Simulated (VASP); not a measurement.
# In2GeO3 (I4/mmm) in VASP: single point with PBE

Aim: the single point of In2GeO3 with PBE.

Program: VASP 6.6.1. These are calculated values, not measurements. Logs are shortened: lines on timing, memory, paths and dates and some standing lists are left out, and cuts for length are marked.

## 1. The cell of the first run

It takes space group I4/mmm (No. 139, tetragonal). The conventional cell has a = 5.271 Å, b = 5.271 Å, c = 8.051 Å, α = 90.00°, β = 90.00°, γ = 90.00°. Within 2.7 Å of In (site symmetry mmm) lie 4 O at 2.01 to 2.64 Å and 2 Ge at 2.64 Å. Within 3.5 Å of Ge (site symmetry 4/mmm) lie 4 In at 2.64 Å and 8 O at 3.32 Å. O (site symmetry -4m2) has 2 In at 2.01 Å within 2.7 Å. Within 3.5 Å of O (site symmetry 4/mmm) lie 4 In at 2.64 Å and 8 O at 3.32 Å.

The cell was generated, and may not be a known phase.

## 2. Single point, PBE

The input, INCAR:

```
PREC = Accurate
ENCUT = 600
EDIFF = 1E-6
ISMEAR = 0
SIGMA = 0.15
LREAL = F
LASPH = T
NELM = 120
ALGO = Normal
ISIF = 2
LWAVE = F
LCHARG = F
GGA = PE
NBANDS = 38
GGA_COMPAT = F
```

The input, KPOINTS:

```
Automatic mesh
0
Gamma
  3 3 3
```

The input, POSCAR:

```
In2GeO3
1.0
   -2.6354180587      2.6354180587      4.0255065344
    2.6354180587     -2.6354180587      4.0255065344
    2.6354180587      2.6354180587     -4.0255065344
In Ge O
2 1 3
Direct
    0.5000000000      0.0000000000      0.5000000000
    0.0000000000      0.5000000000      0.5000000000
    0.0000000000      0.0000000000      0.0000000000
    0.7500000000      0.2500000000      0.5000000000
    0.2500000000      0.7500000000      0.5000000000
    0.5000000000      0.5000000000      0.0000000000
```

Potentials or basis: VASP PAW PBE potentials, release 64 (In_d, Ge_d, O).

Started as:

```console
$ cat potpaw_PBE.64/In_d/POTCAR potpaw_PBE.64/Ge_d/POTCAR potpaw_PBE.64/O/POTCAR > POTCAR
$ mpirun -np 1 vasp_std > vasp.out
```

OUTCAR:

```text
PREC = Accurate
   ENCUT = 600
   EDIFF = 1E-6
   ISMEAR = 0
   LREAL = F
   LASPH = T
   NELM = 120
   ISIF = 2
   GGA = PE

 ion  position               nearest neighbor table
   1  0.500  0.000  0.500-   4 2.01   5 2.01   3 2.64   6 2.64   6 2.64   3 2.64   2 3.73   2 3.73
                             2 3.73   2 3.73
   2  0.000  0.500  0.500-   4 2.01   5 2.01   3 2.64   6 2.64   3 2.64   6 2.64   1 3.73   1 3.73
                             1 3.73   1 3.73
   3  0.000  0.000  0.000-   1 2.64   2 2.64   2 2.64   1 2.64
   4  0.750  0.250  0.500-   1 2.01   2 2.01
   5  0.250  0.750  0.500-   1 2.01   2 2.01
   6  0.500  0.500  0.000-   1 2.64   2 2.64   1 2.64   2 2.64

  LATTYP: Found a body centered tetragonal cell.
 ALAT       =     5.2708361174
 C/A-ratio  =     1.5274641232

  Lattice vectors:

 A1 = (  -2.6354180587,   2.6354180587,   4.0255065344)
 A2 = (   2.6354180587,  -2.6354180587,   4.0255065344)
 A3 = (   2.6354180587,   2.6354180587,  -4.0255065344)

Analysis of symmetry for initial positions (statically):
=====================================================================
 Subroutine PRICEL returns:
 Original cell was already a primitive cell.

 Routine SETGRP: Setting up the symmetry group for a
 body centered tetragonal supercell.

 Subroutine GETGRP returns: Found 16 space group operations
 (whereof 16 operations were pure point group operations)
 out of a pool of 16 trial point group operations.

The static configuration has the point symmetry D_4h.

Analysis of symmetry for dynamics (positions and initial velocities):
=====================================================================
 Subroutine PRICEL returns:
 Original cell was already a primitive cell.

 Routine SETGRP: Setting up the symmetry group for a
 body centered tetragonal supercell.

 Subroutine GETGRP returns: Found 16 space group operations
 (whereof 16 operations were pure point group operations)
 out of a pool of 16 trial point group operations.

The dynamic configuration has the point symmetry D_4h.

 Subroutine INISYM returns: Found 16 space group operations
 (whereof 16 operations are pure point group operations),
 and found     1 'primitive' translations

----------------------------------------------------------------------------------------

                                     Primitive cell

  volume of cell :     111.8355

  direct lattice vectors                    reciprocal lattice vectors
    -2.635418059  2.635418059  4.025506534     0.000000000  0.189723220  0.124207971
     2.635418059 -2.635418059  4.025506534     0.189723220  0.000000000  0.124207971
     2.635418059  2.635418059 -4.025506534     0.189723220  0.189723220  0.000000000

  length of vectors
     5.485941993  5.485941993  5.485941993     0.226765342  0.226765342  0.268309151

  position of ions in fractional coordinates (direct lattice)
     0.500000000  0.000000000  0.500000000
     0.000000000  0.500000000  0.500000000
     0.000000000  0.000000000  0.000000000
     0.750000000  0.250000000  0.500000000
     0.250000000  0.750000000  0.500000000
     0.500000000  0.500000000  0.000000000

  ion indices of the primitive-cell ions
   primitive index   ion index
                 1           1
                 2           2
                 3           3
                 4           4
                 5           5
                 6           6

----------------------------------------------------------------------------------------

 KPOINTS: Automatic mesh

Automatic generation of k-mesh.
 Grid dimensions read from file:
 generate k-points for:    3    3    3

 Generating k-lattice:

  Cartesian coordinates                     Fractional coordinates (reciprocal lattice)
     0.000000000  0.063241073  0.041402657     0.333333333 -0.000000000  0.000000000
     0.063241073  0.000000000  0.041402657    -0.000000000  0.333333333  0.000000000
     0.063241073  0.063241073  0.000000000     0.000000000  0.000000000  0.333333333

  Length of vectors
     0.075588447  0.075588447  0.089436384

  Shift w.r.t. Gamma in fractional coordinates (k-lattice)
     0.000000000  0.000000000  0.000000000

 Subroutine IBZKPT returns following result:
 ===========================================

 Found      6 irreducible k-points:

 Following reciprocal coordinates:
            Coordinates               Weight
  0.000000  0.000000  0.000000      1.000000
  0.333333  0.000000 -0.000000      8.000000
  0.333333  0.333333 -0.000000      8.000000
 -0.333333  0.333333  0.000000      4.000000
 -0.333333  0.333333  0.333333      4.000000
 -0.333333 -0.333333  0.333333      2.000000
   k-points           NKPTS =      6   k-points in BZ     NKDIM =      6   number of bands    NBANDS=     38
   number of dos      NEDOS =    301   number of ions     NIONS =      6
   total plane-waves  NPLWV = 110592
   dimension x,y,z NGX =    48 NGY =   48 NGZ =   48
   dimension x,y,z NGXF=    96 NGYF=   96 NGZF=   96
   ions per type =               2   1   3
   NGX,Y,Z   is equivalent  to a cutoff of  14.55, 14.55, 14.55 a.u.
   NGXF,Y,Z  is equivalent  to a cutoff of  29.09, 29.09, 29.09 a.u.
 SYSTEM =  unknown system
   PREC   = accura    normal or accurate (medium, high low for compatibility)
   ISTART =      0    job   : 0-new  1-cont  2-samecut
   ICHARG =      2    charge: 1-file 2-atom 10-const
   ISPIN  =      1    spin polarized calculation?
   LNONCOLLINEAR =      F non collinear calculations
   LSORBIT =      F    spin-orbit coupling
   LASPH  =      T    aspherical Exc in radial PAW
   ENCUT  =  600.0 eV  44.10 Ry    6.64 a.u.  10.96 10.96 10.96*2*pi/ulx,y,z
   NELM   =    120;   NELMIN=  2; NELMDL= -5     # of ELM steps
   EDIFF  = 0.1E-05   stopping-criterion for ELM
   LREAL  =      F    real-space projection
   EDIFFG = 0.1E-04   stopping-criterion for IOM
   NSW    =      0    number of steps for IOM
   IBRION =     -1    ionic relax: 0-MD 1-quasi-New 2-CG
   NFREE  =      0    steps in history (QN), initial steepest desc. (CG)
   ISIF   =      2    stress and relaxation
   ISYM   =      2    0-nonsym 1-usesym 2-fastsym
   POTIM  = 0.5000    time-step for ionic-motion
   TEBEG  =    0.0;   TEEND  =   0.0 temperature during run
   PSTRESS=    0.0 pullay stress
   NELECT =      58.0000    total number of electrons
   NUPDOWN=      -1.0000    fix difference up-down
   EMIN   =  10.00;   EMAX   =-10.00  energy-range for DOS
   EFERMI =   0.00;   METHOD = LEGACY
   ISMEAR =     0;   SIGMA  =   0.15  broadening in eV -4-tet -1-fermi 0-gaus
   EFERMI_NEDOS =   21; number of points for ismear=-14 and -15
   IALGO  =     38    algorithm
   IMIX   =      4    mixing-type and parameters
     AMIX     =   0.40;   BMIX     =  1.00
     AMIX_MAG =   1.60;   BMIX_MAG =  1.00
  volume/ion in A,a.u.               =      18.64       125.78
  Fermi-wavevector in a.u.,A,eV,Ry     =   1.315298  2.485554 23.538215  1.730010
  Thomas-Fermi vector in A             =   2.445491
   LORBIT       =      0    0 simple, 1 ext, 2 COOP (PROOUT), +10 PAW based schemes
   GGA     = PE    functional components
   LHFCALC =     F    Hartree Fock is set to
   AEXX    =    0.0000 exact exchange contribution
   IVDW    =     0    specifies the selected vdW correction
   LEPSILON=     F    determine dielectric tensor
   LRPA    =     F    only Hartree local field effects (RPA)
 non-spin polarized calculation
 Gauss-broadening in eV      SIGMA  =   0.15
  energy-cutoff  :      600.00
  volume of cell :      111.84
 maximum number of plane-waves:      3776
 NGX is ok and might be reduce to    48

 number of electron      57.9999992 magnetization

 Free energy of the ion-electron system (eV)
  ---------------------------------------------------
  ext. energy  EPLUGINS =         0.00000000
  ---------------------------------------------------
  free energy    TOTEN  =       -24.90874123 eV

  energy without entropy =      -24.81877985  energy(sigma->0) =      -24.86376054

 E-fermi :   3.0449     XC(G=0):  -9.5346

 val. band max:        2.9607392794   @ k =   0.3333   0.0000  -0.0000
 cond. band min:       3.0518705302   @ k =  -0.3333  -0.3333   0.3333
 fundamental gap:      0.0911312508
 Fermi energy:         3.0448641444

 k-point     1 :       0.0000    0.0000    0.0000
  band No.  band energies     occupation
      1     -21.9720      2.00000
      2     -21.9033      2.00000
      3     -21.9033      2.00000
      4     -21.7808      2.00000
      5     -21.7368      2.00000
      6     -14.7270      2.00000
[... 30 lines left out ...]
     37      11.5504      0.00000
     38      12.4428      0.00000

 k-point     2 :       0.3333    0.0000   -0.0000
  band No.  band energies     occupation
      1     -21.9708      2.00000
      2     -21.9033      2.00000
      3     -21.9029      2.00000
      4     -21.7773      2.00000
      5     -21.7364      2.00000
      6     -14.5088      2.00000
[... 30 lines left out ...]
     37      11.9985      0.00000
     38      12.6772      0.00000

 k-point     3 :       0.3333    0.3333   -0.0000
  band No.  band energies     occupation
      1     -21.9696      2.00000
      2     -21.9029      2.00000
      3     -21.9029      2.00000
      4     -21.7737      2.00000
      5     -21.7359      2.00000
      6     -14.4755      2.00000
[... 30 lines left out ...]
     37      11.7312      0.00000
     38      12.6120      0.00000

 k-point     4 :      -0.3333    0.3333    0.0000
  band No.  band energies     occupation
      1     -21.9696      2.00000
      2     -21.9030      2.00000
      3     -21.9028      2.00000
      4     -21.7737      2.00000
      5     -21.7359      2.00000
      6     -14.6921      2.00000
[... 30 lines left out ...]
     37      11.8960      0.00000
     38      12.4825      0.00000

 k-point     5 :      -0.3333    0.3333    0.3333
  band No.  band energies     occupation
      1     -21.9708      2.00000
      2     -21.9033      2.00000
      3     -21.9029      2.00000
      4     -21.7773      2.00000
      5     -21.7363      2.00000
      6     -14.6634      2.00000
[... 30 lines left out ...]
     37      12.6136      0.00000
     38      12.9886      0.00000

 k-point     6 :      -0.3333   -0.3333    0.3333
  band No.  band energies     occupation
      1     -21.9720      2.00000
      2     -21.9033      2.00000
      3     -21.9033      2.00000
      4     -21.7809      2.00000
      5     -21.7368      2.00000
      6     -14.4480      2.00000
[... 30 lines left out ...]
     37      11.8763      0.00000
     38      13.0490      0.00000

------------------------ aborting loop because EDIFF is reached ----------------------------------------

  FORCE on cell =-STRESS in cart. coord.  units (eV):
  Direction    XX          YY          ZZ          XY          YZ          ZX
  --------------------------------------------------------------------------------------
  -------------------------------------------------------------------------------------
  Total       -0.0564953     -0.0564953      0.5286945      0.0000000     -0.0000000      0.0000000
  in kB       -0.8093627     -0.8093627      7.5741835      0.0000000     -0.0000000      0.0000000
  external PRESSURE =       1.9851527 kB  Pullay stress =       0.0000000 kB

 VOLUME and BASIS-vectors are now :
 -----------------------------------------------------------------------------
  energy-cutoff  :      600.00
  volume of cell :      111.84
      direct lattice vectors                 reciprocal lattice vectors
    -2.635418059  2.635418059  4.025506534     0.000000000  0.189723220  0.124207971
     2.635418059 -2.635418059  4.025506534     0.189723220  0.000000000  0.124207971
     2.635418059  2.635418059 -4.025506534     0.189723220  0.189723220  0.000000000

 POSITION                                       TOTAL-FORCE (eV/Angst)
 -----------------------------------------------------------------------------------
      0.00000      2.63542      0.00000         0.000000     -0.000000     -0.000000
      2.63542      0.00000      0.00000         0.000000     -0.000000     -0.000000
      0.00000      0.00000      0.00000         0.000000     -0.000000     -0.000000
      0.00000      2.63542      2.01275         0.000000      0.000000     -0.000000
      2.63542      0.00000      2.01275        -0.000000      0.000000      0.000000
      0.00000      0.00000      4.02551         0.000000     -0.000000     -0.000000
 -----------------------------------------------------------------------------------
    total drift:                               -0.000000     -0.000000      0.000000

  FREE ENERGIE OF THE ION-ELECTRON SYSTEM (eV)
  ---------------------------------------------------
  free  energy   TOTEN  =       -24.9087412275 eV

  energy  without entropy=      -24.8187798539  energy(sigma->0) =      -24.86376054
```

Run time: 67 s. Hardware: 1 thread of Intel Xeon 8481C, shared host; peak memory 0.33 GiB.

Results:

```yaml
Free_energy: -24.9087 eV
Pressure: 0.2 GPa
Band_gap_on_the_k_mesh: zero (bands 29 and 30 overlap by 0.15 eV)
```

Caveat: the k points lie up to 0.47 Å⁻¹ apart; spin-orbit coupling is left out, which moves the levels of the heavy elements.

The gap in the log of VASP goes by the Fermi energy; the results here count the filled bands.